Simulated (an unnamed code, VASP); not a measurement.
Two plane-wave programs on W

The input INCAR:

```
PREC = Accurate
ENCUT = 520
EDIFF = 1E-6
ISMEAR = 0
SIGMA = 0.15
LREAL = False
LASPH = True
NELM = 60
ALGO = Fast
ISIF = 2
LWAVE = False
LCHARG = False
GGA = CA
NBANDS = 13
```

KPOINTS

```
regular mesh
0
Gamma
  20 20 20
```

POSCAR

```
W
1.0
   -1.5629033748      1.5994395929      1.5994395929
    1.5994395929     -1.5629033748      1.5994395929
    1.5994395929      1.5994395929     -1.5629033748
W
1
Direct
    0.0000000000      0.0000000000      0.0000000000
```

Input for the unnamed code:

```yaml
crystal:
  lattice:
    - [-1.5629033748, 1.5994395929, 1.5994395929]
    - [1.5994395929, -1.5629033748, 1.5994395929]
    - [1.5994395929, 1.5994395929, -1.5629033748]
  atoms:
    - { symbol: W, position: [0.0, 0.0, 0.0] }
basis:
  ecutwfc: 420
kpoints:
  mp_grid: { grid: [20, 20, 20] }
hamiltonian:
  xc: lda
  pseudopotentials: { kind: paw, paw: { folder: soft_1 } }
scf:
  occupations: { method: gaussian, width: 0.15 }
output:
  forces: true
  stress: true
  eigenvalues: true
```

Change from the starting cell: equal engineering shear yz, xz and xy +0.0233, equal normal strain along x, y and z +0.0200.

Alike in both runs: task single point; functional LDA; k mesh 20 × 20 × 20; occupations gaussian, width 0.15 eV; no spin polarisation.

|  | VASP | unnamed code |
| --- | --- | --- |
| version | VASP 6.6.1 | unnamed code |
| potentials or method | VASP PAW LDA potentials, release 64 (W_sv) | scalar-relativistic, plane waves, PAW |
| plane-wave cutoff (eV) | 520 | 420 |
| valence electrons in the cell | 14 | 14 |

```tsv
	VASP	unnamed code	unnamed code less VASP
gap on the k mesh at the Fermi level (eV)	none	none	-
pressure (GPa)	-16.0	-17.4	-1.42
traceless stress, the component that is largest in VASP (GPa)	-2.79	-2.74	+0.044
```

The unnamed code warns that its potentials were made for another functional, while VASP's fit it. LDA's correlation is that of Perdew and Zunger in VASP and of Perdew and Wang (1992) in the unnamed code. A gap of «none» marks a metal or a gap that the smearing closes.

Neither program's run includes spin-orbit coupling.

Run times:

- unnamed code: 8.1 s of wall time on 1 thread of an Arm Neoverse V1, started by `dft run input.yaml --threads 1 --pin off --max-ram 2048MiB --backend cpu --events-out ev --progress --plain --runs-dir out`.

Each run was timed once on a shared host, so it is rough. A run may also have computed things that aren't shown. The unnamed code was a development build. These times show the scale of the cost.
